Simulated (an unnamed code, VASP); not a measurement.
# Na2MgScC6N6: VASP beside the unnamed code

INCAR

```
ALGO = Normal ; EDIFF = 1E-7
EDIFFG = -0.04 ; ENCUT = 600
GGA = PE ; IBRION = 2
ISIF = 3 ; ISMEAR = 0
LASPH = T ; LCHARG = F
LREAL = Auto ; LWAVE = F
NELM = 60 ; NSW = 90
PREC = Accurate ; SIGMA = 0.1
```

KPOINTS

```
k-points
0
Gamma
  4 4 4
```

Contents of POSCAR:

```
Na2MgScC6N6
1.0
    0.0000000000      5.2670000000      5.2670000000
    5.2670000000      0.0000000000      5.2670000000
    5.2670000000      5.2670000000      0.0000000000
Na Mg Sc C N
2 1 1 6 6
Direct
    0.2500000000      0.2500000000      0.2500000000
    0.7500000000      0.7500000000      0.7500000000
    0.5000000000      0.5000000000      0.5000000000
    0.0000000000      0.0000000000      0.0000000000
    0.8080501200      0.1919498800      0.1919498800
    0.1919498800      0.8080501200      0.1919498800
    0.1919498800      0.1919498800      0.8080501200
    0.1919498800      0.8080501200      0.8080501200
    0.8080501200      0.1919498800      0.8080501200
    0.8080501200      0.8080501200      0.1919498800
    0.6969812000      0.3030188000      0.3030188000
    0.3030188000      0.6969812000      0.3030188000
    0.3030188000      0.3030188000      0.6969812000
    0.3030188000      0.6969812000      0.6969812000
    0.6969812000      0.3030188000      0.6969812000
    0.6969812000      0.6969812000      0.3030188000
```

Input for the unnamed code:

```yaml
crystal:
  lattice:
    - [0.0, 5.267, 5.267]
    - [5.267, 0.0, 5.267]
    - [5.267, 5.267, 0.0]
  atoms:
    - { symbol: Na, position: [0.25, 0.25, 0.25] }
    - { symbol: Na, position: [0.75, 0.75, 0.75] }
    - { symbol: Mg, position: [0.5, 0.5, 0.5] }
    - { symbol: Sc, position: [0.0, 0.0, 0.0] }
    - { symbol: C, position: [0.80805012, 0.19194988, 0.19194988] }
    - { symbol: C, position: [0.19194988, 0.80805012, 0.19194988] }
    - { symbol: C, position: [0.19194988, 0.19194988, 0.80805012] }
    - { symbol: C, position: [0.19194988, 0.80805012, 0.80805012] }
    - { symbol: C, position: [0.80805012, 0.19194988, 0.80805012] }
    - { symbol: C, position: [0.80805012, 0.80805012, 0.19194988] }
    - { symbol: "N", position: [0.6969812, 0.3030188, 0.3030188] }
    - { symbol: "N", position: [0.3030188, 0.6969812, 0.3030188] }
    - { symbol: "N", position: [0.3030188, 0.3030188, 0.6969812] }
    - { symbol: "N", position: [0.3030188, 0.6969812, 0.6969812] }
    - { symbol: "N", position: [0.6969812, 0.3030188, 0.6969812] }
    - { symbol: "N", position: [0.6969812, 0.6969812, 0.3030188] }
basis:
  ecutwfc: 420
kpoints:
  mp_grid: { grid: [4, 4, 4] }
hamiltonian:
  xc: pbe
scf:
  occupations: { method: gaussian, width: 0.1 }
  lower_state_search: "off"
output:
  forces: true
  stress: true
  eigenvalues: true
relax:
  adjacent_minimum: "off"
  f_tol: 0.04
  max_steps: 70
  cell: { stress_tol: 0.4 }
```

Alike in both runs: task relaxation of cell and atoms; functional PBE; k mesh 4 × 4 × 4; occupations gaussian, width 0.1 eV; no spin polarisation.

|  | VASP | unnamed code |
| --- | --- | --- |
| version | VASP 6.6.1 | unnamed code |
| potentials or method | VASP PAW PBE potentials, release 64 (Na_pv, Mg, Sc_sv, C, N), cutoff 600 eV | scalar-relativistic, plane waves, PAW |
| valence electrons in the cell | 81 | 93 |

```tsv
	VASP	unnamed code	unnamed code less VASP
gap on the k mesh at the Fermi level, each at its own relaxed structure (eV)	none	none	-
relaxed volume (Å³/atom)	22.15	22.11	-0.045
relaxed cell length with the largest relative difference (Å)	7.943	7.938	-0.0054
```

A gap of «none» marks a metal or a gap that the smearing closes. VASP's potentials hold 81 valence electrons a cell and the unnamed code's 93, so a difference there can come from the potentials and not from the codes.

Noted on VASP's run: the standard files for N, O and F lose accuracy on very short bonds; the volume moved by over 15 %.

Cost of the runs:

- unnamed code: 103 s of wall time on 1 thread of an Arm Neoverse V2, started by `dft run input.yaml --threads 1 --pin off --max-ram 2560MiB --backend cpu --events-out ev --progress --plain --runs-dir out`.

Each run was timed once on a shared host, so it is rough. The unnamed code's time covers its whole relaxation, of 7 steps. The unnamed code was a development build.
